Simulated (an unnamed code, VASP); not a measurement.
## Re: VASP beside the unnamed code

INCAR

```
SYSTEM = Re
PREC = Accurate ; ENCUT = 600
EDIFF = 1E-6 ; ISMEAR = 0
SIGMA = 0.1 ; LREAL = .FALSE.
LASPH = .TRUE. ; NELM = 120
ALGO = Normal ; ISIF = 2
LWAVE = .FALSE. ; LCHARG = .FALSE.
NBANDS = 22 ; GGA_COMPAT = .FALSE.
```

KPOINTS

```
regular mesh
0
G
  18 18 6
  0 0 0
```

The input POSCAR:

```
Re
1.0
    2.7767253403      0.0000000000      0.0000000000
   -1.3883626701      2.4047146840      0.0000000000
    0.0000000000      0.0000000000      8.9505499596
Re
4
Direct
    0.0000000000      0.0000000000      0.0000000000
    0.3333333333      0.6666666667      0.2500000000
    0.0000000000      0.0000000000      0.5000000000
    0.6666666667      0.3333333333      0.7500000000
```

Input for the unnamed code:

```yaml
crystal:
  lattice:
    - [2.7767253403, 0.0, 0.0]
    - [-1.3883626701, 2.404714684, 0.0]
    - [0.0, 0.0, 8.9505499596]
  atoms:
    - { symbol: Re, position: [0.0, 0.0, 0.0] }
    - { symbol: Re, position: [0.3333333333, 0.6666666667, 0.25] }
    - { symbol: Re, position: [0.0, 0.0, 0.5] }
    - { symbol: Re, position: [0.6666666667, 0.3333333333, 0.75] }
basis:
  ecutwfc: 420
kpoints:
  mp_grid: { grid: [18, 18, 6] }
  band_path:
    path:
      - [[0.0, 0.0, 0.0], [0.5, 0.0, 0.0], [0.33333333, 0.33333333, 0.0], [0.0, 0.0, 0.0], [0.0, 0.0, 0.5], [0.5, 0.0, 0.5], [0.33333333, 0.33333333, 0.5], [0.0, 0.0, 0.5]]
      - [[0.5, 0.0, 0.5], [0.5, 0.0, 0.0]]
      - [[0.33333333, 0.33333333, 0.5], [0.33333333, 0.33333333, 0.0]]
    npoints: 14
hamiltonian:
  xc: lda
scf:
  occupations: { method: gaussian, width: 0.1 }
  n_extra_bands: 10
output:
  forces: true
  stress: true
  eigenvalues: true
  populations: true
  dos: { projected: true, de: 0.02, nscf_kmesh: { grid: [27, 27, 9] } }
  bader: true
  write_density: true
  write_potential: true
  elf: true
  volumetric_format: npy
```

Alike in both runs: task single point; functional LDA; k mesh 18 × 18 × 6; occupations gaussian, width 0.1 eV; no spin polarisation.

|  | VASP | unnamed code |
| --- | --- | --- |
| version | VASP 6.6.1 | unnamed code |
| potentials or method | VASP PAW LDA potentials, release 64 (Re) | scalar-relativistic, plane waves, PAW |
| plane-wave cutoff (eV) | 600 | 420 |
| valence electrons in the cell | 28 | 60 |

```tsv
	VASP	unnamed code	unnamed code less VASP
gap on the k mesh at the Fermi level (eV)	none	none	-
pressure (GPa)	-14.4	-15.6	-1.15
traceless stress, the component that is largest in VASP (GPa)	-0.50	-0.43	+0.063
```

LDA's correlation is that of Perdew and Zunger in VASP and of Perdew and Wang (1992) in the unnamed code. A gap of «none» marks a metal or a gap that the smearing closes. VASP's potentials hold 28 valence electrons a cell and the unnamed code's 60, so a difference there can come from the potentials and not from the codes.

Spin-orbit coupling is off throughout.

Time and hardware:

- unnamed code: 84 s of wall time on 1 thread of an Arm Neoverse V1, started by `dft run input.yaml --threads 1 --pin off --max-ram 2560MiB --backend cpu --events-out ev --progress --plain --runs-dir out`.

Each run was timed once on a shared host, so it is rough. A run may also have computed things that aren't shown. The unnamed code was a development build.
